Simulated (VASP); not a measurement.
## Zn7S8 (a cell with a defect): relaxation of the atoms with PBE

Zn7S8 (a cell with a defect):

```
CELL_PARAMETERS angstrom
0.00000 0.00000 6.30464
-3.84407 -6.65812 0.00000
7.68813 0.00000 0.00000
ATOMIC_POSITIONS crystal
Zn 0.99912 0.17035 0.33517
Zn 0.99912 0.66483 0.82965
Zn 0.99912 0.66483 0.33517
Zn 0.50599 0.32823 0.15645
Zn 0.50599 0.32823 0.67177
Zn 0.49770 0.83333 0.16667
Zn 0.50599 0.84355 0.67177
S 0.36362 0.16667 0.83333
S 0.37540 0.16812 0.33406
S 0.37540 0.66594 0.83188
S 0.37540 0.66594 0.33406
S 0.87404 0.33489 0.16977
S 0.87404 0.33489 0.66511
S 0.87478 0.83333 0.16667
S 0.87404 0.83023 0.66511
```

This cell differs from its parent crystal: atoms taken out.

```yaml
Program: VASP 6.6.1
Task: relaxation of the atoms
Functional: PBE
Potentials_or_basis: VASP PAW PBE potentials, release 64 (Zn, S)
Cutoff: 520 eV
k_mesh: 2 × 2 × 2
Occupations: gaussian, width 0.01 eV
Spin: collinear spin
Starting_moments: "[0.0, 0.0, 0.0, 0.0, 0.0, 0.0, 0.0, 0.25, 0.0, 0.0, 0.0, 0.25, 0.25, 0.0, 0.25] μB"
Dipole_correction: no
Charge: -1
Further_INCAR_settings: LREAL = Auto; ALGO = Normal; EDIFF = 1e-06; IBRION = 2; EDIFFG = -0.025; NSW = 65; NELECT = 133.0
```

* Energy gained by relaxing: 2.3 meV/atom
* Ionic steps: 11
* Largest force after relaxing: 0.024 eV/Å
* Net moment: 0.25 μB per cell
* Site moments: Zn +0.00, -0.00 (each value once); S +0.02, +0.00, +0.04, -0.00 (each value once) μB
* Valence electrons inside the program's atomic spheres: Zn 10.78, 10.77 (each value once); S 3.73, 3.74, 3.72, 3.75 (each value once)

Forces in eV/Å, atoms in the order of the input:
```
Zn   0.000  0.005  0.000
Zn   0.004 -0.002  0.000
Zn  -0.004 -0.002  0.000
Zn   0.007 -0.004 -0.002
Zn  -0.007 -0.004 -0.002
Zn   0.000  0.000  0.006
Zn   0.000  0.008 -0.002
S    0.000  0.000  0.013
S    0.000 -0.017 -0.016
S   -0.015  0.009 -0.016
S    0.015  0.009 -0.016
S    0.010 -0.006  0.012
S   -0.010 -0.006  0.012
S    0.000  0.000 -0.004
S    0.000  0.011  0.012
```

Step by step:
```csv
step,energy change (eV),largest force (eV/Å),pressure (GPa)
1,0.0000,0.2099,2.81
2,-0.0099,0.1557,2.78
3,-0.0215,0.1357,2.73
4,-0.0276,0.0821,2.61
5,-0.0312,0.0707,2.46
6,-0.0252,0.1210,2.19
7,-0.0317,0.0819,2.41
8,-0.0337,0.0545,2.36
9,-0.0338,0.0488,2.35
10,-0.0342,0.0325,2.39
11,-0.0344,0.0236,2.42
```

Final structure:
```yaml
crystal:
  lattice:
    - [0.00000, 0.00000, 6.30464]
    - [-3.84407, -6.65812, 0.00000]
    - [7.68813, 0.00000, 0.00000]
  atoms:
    - { symbol: Zn, position: [0.99238, 0.17674, 0.33837] }
    - { symbol: Zn, position: [0.99238, 0.66163, 0.82326] }
    - { symbol: Zn, position: [0.99238, 0.66163, 0.33837] }
    - { symbol: Zn, position: [0.50974, 0.32801, 0.15603] }
    - { symbol: Zn, position: [0.50974, 0.32801, 0.67199] }
    - { symbol: Zn, position: [0.49700, 0.83333, 0.16667] }
    - { symbol: Zn, position: [0.50974, 0.84397, 0.67199] }
    - { symbol: S, position: [0.36728, 0.16667, 0.83333] }
    - { symbol: S, position: [0.37362, 0.16851, 0.33426] }
    - { symbol: S, position: [0.37362, 0.66574, 0.83149] }
    - { symbol: S, position: [0.37362, 0.66574, 0.33426] }
    - { symbol: S, position: [0.87794, 0.33029, 0.16059] }
    - { symbol: S, position: [0.87794, 0.33029, 0.66971] }
    - { symbol: S, position: [0.87445, 0.83333, 0.16667] }
    - { symbol: S, position: [0.87794, 0.83941, 0.66971] }
```

Levels at points of the mesh, in eV from the Fermi level:
Spin up:
| k point | band 65 | band 66 | band 67 | band 68 | band 69 | band 70 |
| --- | --- | --- | --- | --- | --- | --- |
| (0.00, 0.00, 0.00) | 0.05 | 0.12 | 0.12 | 2.22 | 3.08 | 3.69 |
| (0.50, 0.00, 0.00) | -0.51 | -0.12 | -0.12 | 3.33 | 3.38 | 3.38 |
| (0.00, 0.50, 0.00) | -0.54 | -0.23 | -0.08 | 3.69 | 3.94 | 3.99 |
| (0.50, 0.50, 0.00) | -1.00 | -0.52 | -0.35 | 4.10 | 4.18 | 4.21 |
Spin down:
```tsv
k point	band 63	band 64	band 65	band 66	band 67	band 68	band 69	band 70
(0.00, 0.00, 0.00)	-0.56	-0.56	0.06	0.19	0.19	2.23	3.09	3.69
(0.50, 0.00, 0.00)	-0.72	-0.50	-0.50	-0.04	-0.04	3.33	3.39	3.39
(0.00, 0.50, 0.00)	-0.98	-0.58	-0.52	-0.22	0.00	3.70	3.95	4.00
(0.50, 0.50, 0.00)	-1.05	-1.04	-0.98	-0.47	-0.26	4.10	4.19	4.22
```

Wall time 7.2 min on 4 MPI ranks on AMD EPYC 9R45 (Zen 5), with other jobs on the host, peak memory 0.4 GiB a rank.

Caveat: the k points lie up to 0.50 Å⁻¹ apart; the cell carries a net charge on a neutralising background, which shifts energy and pressure; the cell differs from its parent crystal (atoms taken out); the cell is charged against a uniform background, so pressure and absolute levels hang on convention.
